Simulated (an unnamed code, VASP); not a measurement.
## Two plane-wave programs on TiO2

Contents of INCAR:

```
  PREC = Accurate
  ENCUT = 520
  EDIFF = 1E-6
  ISMEAR = 0
  SIGMA = 0.05
  LREAL = False
  LASPH = True
  NELM = 150
  ALGO = Normal
  ISIF = 2
  LWAVE = False
  LCHARG = False
  LMAXMIX = 4
  LDAU = True
  LDAUTYPE = 2
  LDAUL = 2 -1
  LDAUU = 4 0
  LDAUJ = 0 0
  LDAUPRINT = 1
  GGA = PE
  NBANDS = 33
```

File KPOINTS:

```
Automatic mesh
0
Gamma
  6 6 6
```

File POSCAR:

```
TiO2
1.0
    2.7418066933     -2.7418828846     -0.0204594682
    2.7418066933      2.7418828846     -0.0204594682
   -2.7046110895      0.0000000000      4.9872511229
Ti O
2 4
Direct
    0.1250069486      0.8749930514      0.2500000000
    0.8749930514      0.1250069486      0.7500000000
    0.3179523568      0.0679756321      0.6359144355
    0.6820476432      0.9320243679      0.3640855645
    0.9320243679      0.6820476432      0.8640855645
    0.0679756321      0.3179523568      0.1359144355
```

Input for the unnamed code:

```yaml
crystal:
  lattice:
    - [2.7418066933, -2.7418828846, -0.0204594682]
    - [2.7418066933, 2.7418828846, -0.0204594682]
    - [-2.7046110895, 0.0, 4.9872511229]
  atoms:
    - { symbol: Ti, position: [0.1250069486, 0.8749930514, 0.25] }
    - { symbol: Ti, position: [0.8749930514, 0.1250069486, 0.75] }
    - { symbol: O, position: [0.3179523568, 0.0679756321, 0.6359144355] }
    - { symbol: O, position: [0.6820476432, 0.9320243679, 0.3640855645] }
    - { symbol: O, position: [0.9320243679, 0.6820476432, 0.8640855645] }
    - { symbol: O, position: [0.0679756321, 0.3179523568, 0.1359144355] }
basis:
  ecutwfc: 520.0
kpoints:
  mp_grid: { grid: [6, 6, 6] }
hamiltonian:
  xc: pbe
  pseudopotentials: { kind: paw, paw: { folder: soft_1 } }
  hubbard: { sites: [{ species: Ti, l: d, u_eff: 4.0 }] }
scf:
  occupations: { method: gaussian, width: 0.05 }
output:
  forces: true
  stress: true
  eigenvalues: true
```

Alike in both runs: task single point; functional PBE; k mesh 6 × 6 × 6; occupations gaussian, width 0.05 eV; no spin polarisation; Hubbard terms Ti d U = 4.0 eV.

|  | VASP | unnamed code |
| --- | --- | --- |
| version | VASP 6.6.1 | unnamed code |
| potentials or method | VASP PAW PBE potentials, release 64 (Ti_sv, O) | scalar-relativistic, plane waves, PAW |
| plane-wave cutoff (eV) | 520 | 520 |
| valence electrons in the cell | 48 | 48 |

```tsv
	VASP	unnamed code	unnamed code less VASP
gap on the k mesh at the Fermi level (eV)	2.69	2.71	+0.021
least direct gap on the mesh (eV)	2.89	2.89	+0.001
pressure (GPa)	3.0	-0.8	-3.78
traceless stress, the component that is largest in VASP (GPa)	12.17	11.19	-0.982
rms of the force components (eV/Å)	0.985	0.872	-0.1136
```

The programs project onto different local orbitals, so the same U acts differently, and such runs can settle in different states. Atom by atom the forces differ by 0.114 eV/Å (rms over components).

How long it took:

|  | unnamed code | VASP |
| --- | --- | --- |
| wall time | 8.2 s | not given |
| run on | 4 threads | 1 core |
| processor | Arm Neoverse N1 | Intel Xeon 6975P-C (Granite Rapids) |
| launch command | `dft run input.yaml --threads 4 --pin off --max-ram 8192MiB --backend cpu --events-out ev --progress --plain --runs-dir out` | `mpirun -np 1 vasp_std > vasp.out` |

Each run was timed once on a host shared with other jobs, which can slow it. A run may also have computed things that aren't shown. The unnamed code was a development build. These times show the scale of the cost.
